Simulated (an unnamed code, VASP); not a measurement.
## One calculation of CsCl, two programs

File INCAR:

```
SYSTEM = CsCl
PREC = Accurate ; ENCUT = 500
EDIFF = 1E-6 ; ISMEAR = 0
SIGMA = 0.05 ; LREAL = .FALSE.
LASPH = .TRUE. ; NELM = 120
ALGO = Normal ; ISIF = 2
LWAVE = .FALSE. ; LCHARG = .TRUE.
GGA = PS ; LELF = .TRUE.
LVHAR = .TRUE. ; NBANDS = 15
GGA_COMPAT = .FALSE.
```

The input KPOINTS:

```
regular mesh
0
G
  6 6 6
  0 0 0
```

The input POSCAR:

```
CsCl
1.0
    0.0000000000      3.6504000000      3.7908000000
    3.6504000000      0.0000000000      3.7908000000
    3.6504000000      3.6504000000      0.0000000000
Cs Cl
1 1
Direct
    0.0000000000      0.0000000000      0.0000000000
    0.5000000000      0.5000000000      0.5000000000
```

Input for the unnamed code:

```yaml
crystal:
  lattice:
    - [0.0, 3.6504, 3.7908]
    - [3.6504, 0.0, 3.7908]
    - [3.6504, 3.6504, 0.0]
  atoms:
    - { symbol: Cs, position: [0.0, 0.0, 0.0] }
    - { symbol: Cl, position: [0.5, 0.5, 0.5] }
basis:
  ecutwfc: 420
kpoints:
  mp_grid: { grid: [6, 6, 6] }
hamiltonian:
  xc: pbesol
scf:
  occupations: { method: gaussian, width: 0.05 }
output:
  forces: true
  stress: true
  eigenvalues: true
```

Change from the starting cell: strain +0.040 along x and y, +0.080 along z, atoms carried along.

Alike in both runs: task single point; functional PBEsol; k mesh 6 × 6 × 6; occupations gaussian, width 0.05 eV; no spin polarisation.

|  | VASP | unnamed code |
| --- | --- | --- |
| version | VASP 6.6.1 | unnamed code |
| potentials or method | VASP PAW PBE potentials, release 64 (Cs_sv, Cl), cutoff 500 eV | scalar-relativistic, plane waves, PAW |
| valence electrons in the cell | 16 | 16 |

|  | VASP | unnamed code | unnamed code less VASP |
| --- | --- | --- | --- |
| gap on the k mesh at the Fermi level (eV) | 4.38 | 4.38 | +0.008 |
| least direct gap on the mesh (eV) | 4.38 | 4.38 | +0.008 |
| pressure (GPa) | -1.7 | -1.7 | 0.00 |
| traceless stress, the component that is largest in VASP (GPa) | -0.10 | -0.09 | +0.009 |

VASP's potentials were made for PBE, not for PBEsol.

Neither program's run includes spin-orbit coupling.
